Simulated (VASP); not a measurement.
# GaN (Cm) in VASP: further runs

GaN is run at these levels: PBE; tasks: single point.

All numbers are computed with VASP 6.6.1; they aren't measurements. Logs are shortened: lines on timing, memory, paths and dates and some standing lists are left out, and cuts for length are marked.

## 1. The cell of the first run

It takes space group Cm (No. 8, monoclinic). The conventional cell has a = 5.571 Å, b = 3.216 Å, c = 3.216 Å, α = 90.00°, β = 125.26°, γ = 90.00°. Ga (site symmetry m) has 4 N at 1.86 to 2.28 Å within 2.5 Å. Within 2.5 Å of N (site symmetry m) lie 4 Ga at 1.86 to 2.28 Å.

## 2. Single point, PBE (atom 2 (N) moved by (-0.225, -0.225) A along [1 1 0] and z)

The input, INCAR:

```
SYSTEM = GaN
  PREC = Accurate
  ENCUT = 520
  EDIFF = 1E-7
  ISMEAR = 0
  SIGMA = 0.05
  LREAL = .False.
  LASPH = .True.
  NELM = 80
  ALGO = Normal
  ISIF = 2
  LWAVE = .False.
  LCHARG = .False.
  GGA = PE
  NBANDS = 16
```

The input, KPOINTS:

```
regular mesh
0
Gamma
  10 10 10
  0 0 0
```

The input, POSCAR:

```
GaN
1.0
    0.0000000000      2.2742384928      2.2742384928
    2.2742384928      0.0000000000      2.2742384928
    2.2742384928      2.2742384928      0.0000000000
Ga N
1 1
Direct
    0.0000000000      0.0000000000      0.0000000000
    0.7005328925      0.7005328925      0.7295100532
```

Potentials or basis: VASP PAW PBE potentials, release 64 (Ga_d, N).

The run is started by

```console
$ cat potpaw_PBE.64/Ga_d/POTCAR potpaw_PBE.64/N/POTCAR > POTCAR
$ mpirun -np 1 vasp_std > vasp.out
```

OUTCAR:

```text
SYSTEM = GaN
   PREC = Accurate
   ENCUT = 520
   EDIFF = 1E-7
   ISMEAR = 0
   LREAL = .False.
   LASPH = .True.
   NELM = 80
   ISIF = 2
   GGA = PE

 ion  position               nearest neighbor table
   1  0.000  0.000  0.000-   2 1.86   2 1.86   2 1.94   2 2.28
   2  0.701  0.701  0.730-   1 1.86   1 1.86   1 1.94   1 2.28

  LATTYP: Found a face centered cubic cell.
 ALAT       =     4.5484769856

  Lattice vectors:

 A1 = (   0.0000000000,   2.2742384928,   2.2742384928)
 A2 = (   2.2742384928,   0.0000000000,   2.2742384928)
 A3 = (   2.2742384928,   2.2742384928,   0.0000000000)

Analysis of symmetry for initial positions (statically):
=====================================================================
 Subroutine PRICEL returns:
 Original cell was already a primitive cell.

 Routine SETGRP: Setting up the symmetry group for a
 face centered cubic supercell.

 Subroutine GETGRP returns: Found  2 space group operations
 (whereof  2 operations were pure point group operations)
 out of a pool of 48 trial point group operations.

The static configuration has the point symmetry C_1h.

Analysis of symmetry for dynamics (positions and initial velocities):
=====================================================================
 Subroutine PRICEL returns:
 Original cell was already a primitive cell.

 Routine SETGRP: Setting up the symmetry group for a
 face centered cubic supercell.

 Subroutine GETGRP returns: Found  2 space group operations
 (whereof  2 operations were pure point group operations)
 out of a pool of 48 trial point group operations.

The dynamic configuration has the point symmetry C_1h.

 Subroutine INISYM returns: Found  2 space group operations
 (whereof  2 operations are pure point group operations),
 and found     1 'primitive' translations

----------------------------------------------------------------------------------------

                                     Primitive cell

  volume of cell :      23.5255

  direct lattice vectors                    reciprocal lattice vectors
     0.000000000  2.274238493  2.274238493    -0.219853811  0.219853811  0.219853811
     2.274238493  0.000000000  2.274238493     0.219853811 -0.219853811  0.219853811
     2.274238493  2.274238493  0.000000000     0.219853811  0.219853811 -0.219853811

  length of vectors
     3.216258921  3.216258921  3.216258921     0.380797971  0.380797971  0.380797971

  position of ions in fractional coordinates (direct lattice)
     0.000000000  0.000000000  0.000000000
     0.700532893  0.700532893  0.729510053

  ion indices of the primitive-cell ions
   primitive index   ion index
                 1           1
                 2           2

----------------------------------------------------------------------------------------

 KPOINTS: regular mesh

Automatic generation of k-mesh.
 Grid dimensions read from file:
 generate k-points for:   10   10   10

 Generating k-lattice:

  Cartesian coordinates                     Fractional coordinates (reciprocal lattice)
    -0.021985381  0.021985381  0.021985381     0.100000000  0.000000000  0.000000000
     0.021985381 -0.021985381  0.021985381     0.000000000  0.100000000  0.000000000
     0.021985381  0.021985381 -0.021985381     0.000000000  0.000000000  0.100000000

  Length of vectors
     0.038079797  0.038079797  0.038079797

  Shift w.r.t. Gamma in fractional coordinates (k-lattice)
     0.000000000  0.000000000  0.000000000

 Subroutine IBZKPT returns following result:
 ===========================================

 Found    282 irreducible k-points:

 Following reciprocal coordinates:
            Coordinates               Weight
  0.000000  0.000000  0.000000      1.000000
  0.100000  0.000000  0.000000      4.000000
  0.000000  0.000000  0.100000      2.000000
  0.100000  0.100000  0.100000      2.000000
  0.200000  0.000000  0.000000      4.000000
  0.000000  0.000000  0.200000      2.000000
[... 16 lines left out ...]
  0.200000  0.100000  0.200000      4.000000
  0.100000 -0.100000 -0.100000      4.000000
 [... further k-points ...]
   k-points           NKPTS =    282   k-points in BZ     NKDIM =    282   number of bands    NBANDS=     16
   number of dos      NEDOS =    301   number of ions     NIONS =      2
   total plane-waves  NPLWV =  13824
   dimension x,y,z NGX =    24 NGY =   24 NGZ =   24
   dimension x,y,z NGXF=    48 NGYF=   48 NGZF=   48
   ions per type =               1   1
   NGX,Y,Z   is equivalent  to a cutoff of  12.41, 12.41, 12.41 a.u.
   NGXF,Y,Z  is equivalent  to a cutoff of  24.81, 24.81, 24.81 a.u.
 SYSTEM =  GaN
   PREC   = accura    normal or accurate (medium, high low for compatibility)
   ISTART =      0    job   : 0-new  1-cont  2-samecut
   ICHARG =      2    charge: 1-file 2-atom 10-const
   ISPIN  =      1    spin polarized calculation?
   LNONCOLLINEAR =      F non collinear calculations
   LSORBIT =      F    spin-orbit coupling
   LASPH  =      T    aspherical Exc in radial PAW
   ENCUT  =  520.0 eV  38.22 Ry    6.18 a.u.   5.98  5.98  5.98*2*pi/ulx,y,z
   NELM   =     80;   NELMIN=  2; NELMDL= -5     # of ELM steps
   EDIFF  = 0.1E-06   stopping-criterion for ELM
   LREAL  =      F    real-space projection
   EDIFFG = 0.1E-05   stopping-criterion for IOM
   NSW    =      0    number of steps for IOM
   IBRION =     -1    ionic relax: 0-MD 1-quasi-New 2-CG
   NFREE  =      0    steps in history (QN), initial steepest desc. (CG)
   ISIF   =      2    stress and relaxation
   ISYM   =      2    0-nonsym 1-usesym 2-fastsym
   POTIM  = 0.5000    time-step for ionic-motion
   TEBEG  =    0.0;   TEEND  =   0.0 temperature during run
   PSTRESS=    0.0 pullay stress
   NELECT =      18.0000    total number of electrons
   NUPDOWN=      -1.0000    fix difference up-down
   EMIN   =  10.00;   EMAX   =-10.00  energy-range for DOS
   EFERMI =   0.00;   METHOD = LEGACY
   ISMEAR =     0;   SIGMA  =   0.05  broadening in eV -4-tet -1-fermi 0-gaus
   EFERMI_NEDOS =   21; number of points for ismear=-14 and -15
   IALGO  =     38    algorithm
   IMIX   =      4    mixing-type and parameters
     AMIX     =   0.40;   BMIX     =  1.00
     AMIX_MAG =   1.60;   BMIX_MAG =  1.00
  volume/ion in A,a.u.               =      11.76        79.38
  Fermi-wavevector in a.u.,A,eV,Ry     =   1.497337  2.829557 30.504523  2.242019
  Thomas-Fermi vector in A             =   2.609238
   LORBIT       =      0    0 simple, 1 ext, 2 COOP (PROOUT), +10 PAW based schemes
   GGA     = PE    functional components
   LHFCALC =     F    Hartree Fock is set to
   AEXX    =    0.0000 exact exchange contribution
   IVDW    =     0    specifies the selected vdW correction
   LEPSILON=     F    determine dielectric tensor
   LRPA    =     F    only Hartree local field effects (RPA)
 non-spin polarized calculation
 Gauss-broadening in eV      SIGMA  =   0.05
  energy-cutoff  :      520.00
  volume of cell :       23.53
 maximum number of plane-waves:       644
   NGX = 11   NGY = 11   NGZ = 11

 number of electron      17.9999986 magnetization

 Free energy of the ion-electron system (eV)
  ---------------------------------------------------
  ext. energy  EPLUGINS =         0.00000000
  ---------------------------------------------------
  free energy    TOTEN  =       -11.80335246 eV

  energy without entropy =      -11.80335246  energy(sigma->0) =      -11.80335246

 E-fermi :   5.6079     XC(G=0): -11.5243

 val. band max:        5.3487182783   @ k =   0.0000   0.0000   0.0000
 cond. band min:       6.5627656972   @ k =   0.0000   0.0000   0.0000
 fundamental gap:      1.2140474189
 Fermi energy:         5.6078511433

 k-point     1 :       0.0000    0.0000    0.0000
  band No.  band energies     occupation
      1     -10.9352      2.00000
      2      -8.5995      2.00000
      3      -8.5630      2.00000
      4      -8.3358      2.00000
      5      -8.2840      2.00000
      6      -8.2714      2.00000
[... 8 lines left out ...]
     15      22.9200      0.00000
     16      23.9034      0.00000

 k-point     2 :       0.1000    0.0000    0.0000
  band No.  band energies     occupation
      1     -10.8258      2.00000
      2      -8.5927      2.00000
      3      -8.5449      2.00000
      4      -8.3006      2.00000
      5      -8.2794      2.00000
      6      -8.2722      2.00000
[... 8 lines left out ...]
     15      22.2680      0.00000
     16      22.4794      0.00000

 k-point     3 :       0.0000    0.0000    0.1000
  band No.  band energies     occupation
      1     -10.8328      2.00000
      2      -8.5808      2.00000
      3      -8.5578      2.00000
      4      -8.2893      2.00000
      5      -8.2859      2.00000
      6      -8.2726      2.00000
[... 8 lines left out ...]
     15      22.3645      0.00000
     16      22.4930      0.00000

 k-point     4 :       0.1000    0.1000    0.1000
  band No.  band energies     occupation
      1     -10.8524      2.00000
      2      -8.5917      2.00000
      3      -8.5565      2.00000
      4      -8.2887      2.00000
      5      -8.2773      2.00000
      6      -8.2711      2.00000
[... 8 lines left out ...]
     15      22.6334      0.00000
     16      22.6778      0.00000
[... 324 lines left out ...]
 k-point    22 :       0.1000    0.1000   -0.1000
  band No.  band energies     occupation
      1     -10.5917      2.00000
      2      -8.5285      2.00000
      3      -8.5232      2.00000
      4      -8.3132      2.00000
      5      -8.2583      2.00000
      6      -8.1548      2.00000
[... 8 lines left out ...]
     15      22.8596      0.00000
     16      23.1572      0.00000

 k-point    23 :       0.2000    0.1000    0.2000
  band No.  band energies     occupation
      1     -10.6346      2.00000
      2      -8.5790      2.00000
      3      -8.5274      2.00000
      4      -8.3046      2.00000
      5      -8.2657      2.00000
      6      -8.1163      2.00000
[... 8 lines left out ...]
     15      22.9838      0.00000
     16      24.0442      0.00000

 k-point    24 :       0.1000   -0.1000   -0.1000
  band No.  band energies     occupation
      1     -10.5645      2.00000
      2      -8.5656      2.00000
      3      -8.4957      2.00000
      4      -8.3037      2.00000
      5      -8.2670      2.00000
      6      -8.1634      2.00000
[... 8 lines left out ...]
     15      22.9398      0.00000
     16      23.0363      0.00000

 [... further k-points ...]

------------------------ aborting loop because EDIFF is reached ----------------------------------------

  FORCE on cell =-STRESS in cart. coord.  units (eV):
  Direction    XX          YY          ZZ          XY          YZ          ZX
  --------------------------------------------------------------------------------------
  -------------------------------------------------------------------------------------
  Total        0.9187841      0.9187841      0.4595326     -0.9992320     -0.2394226     -0.2394231
  in kB       62.5728662     62.5728662     31.2960043    -68.0516866    -16.3056327    -16.3056659
  external PRESSURE =      52.1472455 kB  Pullay stress =       0.0000000 kB

 VOLUME and BASIS-vectors are now :
 -----------------------------------------------------------------------------
  energy-cutoff  :      520.00
  volume of cell :       23.53
      direct lattice vectors                 reciprocal lattice vectors
     0.000000000  2.274238493  2.274238493    -0.219853811  0.219853811  0.219853811
     2.274238493  0.000000000  2.274238493     0.219853811 -0.219853811  0.219853811
     2.274238493  2.274238493  0.000000000     0.219853811  0.219853811 -0.219853811

 POSITION                                       TOTAL-FORCE (eV/Angst)
 -----------------------------------------------------------------------------------
      0.00000      0.00000      0.00000        -0.507641     -0.507641     -1.617438
      3.25226      3.25226      3.18636         0.507641      0.507641      1.617438
 -----------------------------------------------------------------------------------
    total drift:                               -0.000007     -0.000007      0.000166

  FREE ENERGIE OF THE ION-ELECTRON SYSTEM (eV)
  ---------------------------------------------------
  free  energy   TOTEN  =       -11.8033524577 eV

  energy  without entropy=      -11.8033524577  energy(sigma->0) =      -11.80335246
```

Wall time 72 s (1 thread of Intel Xeon 8259CL, shared host); peak memory 0.22 GiB.

Results:

```yaml
Free_energy: -11.8034 eV
Pressure: 5.2 GPa
Largest_force: 1.770 eV/Å
Band_gap_on_the_k_mesh: 1.21 eV
```

Forces on the atoms (eV/Å):
```
Ga  -0.508 -0.508 -1.617
N    0.508  0.508  1.617
```

Levels at points of the mesh, in eV from the valence-band top:
| k point | band 5 | band 6 | band 7 | band 8 | band 9 | band 10 | band 11 | band 12 | band 13 | band 14 |
| --- | --- | --- | --- | --- | --- | --- | --- | --- | --- | --- |
| (0.00, 0.00, 0.00) | -13.63 | -13.62 | -0.85 | -0.55 | 0.00 | 1.21 | 9.95 | 10.05 | 10.29 | 16.35 |
| (0.50, 0.00, 0.00) | -13.56 | -12.23 | -7.60 | -1.98 | -0.55 | 4.23 | 7.91 | 9.21 | 11.58 | 14.68 |
| (0.00, 0.00, 0.50) | -13.57 | -12.21 | -7.35 | -2.09 | -0.49 | 4.10 | 7.86 | 9.12 | 11.58 | 14.67 |
| (0.50, 0.50, 0.50) | -13.58 | -12.31 | -6.32 | -1.50 | -1.14 | 3.68 | 7.94 | 9.16 | 9.71 | 14.92 |
| (0.50, 0.50, 0.00) | -13.54 | -11.80 | -6.39 | -3.32 | -2.46 | 2.79 | 5.97 | 10.90 | 13.39 | 13.78 |
| (0.00, 0.50, 0.50) | -13.54 | -11.87 | -6.50 | -3.20 | -2.41 | 2.75 | 5.82 | 10.92 | 13.59 | 13.73 |

Caveat: the cell differs from its parent crystal (atom 2 (N) moved by (-0.225, -0.225) A along [1 1 0] and z); the cell stands under pressure; forces of over 1 eV/Å act on the atoms, so gaps and moduli don't describe the material at rest.

[end of part 1 of 2]
